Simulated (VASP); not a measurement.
Set up this calculation in VASP 6.6.1, as the native input.

* Task: relaxation of the atoms
* Functional: PBE
* Dispersion: D3(BJ)
* Potentials or basis: VASP PAW PBE potentials, release 64 (Hf_pv, O)
* Cutoff: 520 eV
* k mesh: 12 × 12 × 1
* Occupations: gaussian, width 0.02 eV
* Spin: no spin polarisation
* Dipole correction: yes
* Further INCAR settings: ALGO = Normal; EDIFF = 1e-07; NELMDL = -8; IBRION = 2; EDIFFG = -0.01; NSW = 60

The structure of HfO2 lies in POSCAR:

```
HfO2
1.0
    3.2331402046      0.0000000000      0.0000000000
   -1.6165701023      2.7999815512      0.0000000000
    0.0000000000      0.0000000000     32.0000000000
Hf O
1 2
Direct
    0.0000000000      0.0000000000      0.5000000000
    0.3333333333      0.6666666667      0.5364265741
    0.3333333333      0.6666666667      0.4635734259
```

This cell differs from its parent crystal: biaxial strain +0.040.

The input as run:

INCAR

```
SYSTEM = HfO2
ALGO = Normal
DIPOL = 0.5 0.5 0.500
EDIFF = 1E-7
EDIFFG = -0.01
ENCUT = 520
GGA = PE
GGA_COMPAT = .False.
IBRION = 2
IDIPOL = 3
ISIF = 2
ISMEAR = 0
IVDW = 12
LASPH = .True.
LCHARG = .False.
LDIPOL = .True.
LREAL = .False.
LWAVE = .False.
NELM = 120
NELMDL = -8
NELMIN = 4
NSW = 60
PREC = Accurate
SIGMA = 0.02
```

KPOINTS

```
k-points
0
Gamma
  12 12 1
  0 0 0
```

Potentials or basis: VASP PAW PBE potentials, release 64 (Hf_pv, O).

Run with:

```console
$ cat potpaw_PBE.64/Hf_pv/POTCAR potpaw_PBE.64/O/POTCAR > POTCAR
$ mpirun -np 1 vasp_std > vasp.out
```

It gave:

```
Energy gained by relaxing  : 3.5 meV/atom
Ionic steps                : 3
Band gap on the k mesh     : 1.70 eV (least direct gap 1.80 eV)
Dispersion energy per atom : -0.105 eV
```

Caveat: the cell differs from its parent crystal (biaxial strain +0.040); spin-orbit coupling is left out, which moves the levels of the heavy elements.

It took 18 min on 1 thread of Intel Xeon 8259CL, with other jobs on the host, peak memory 0.44 GiB.
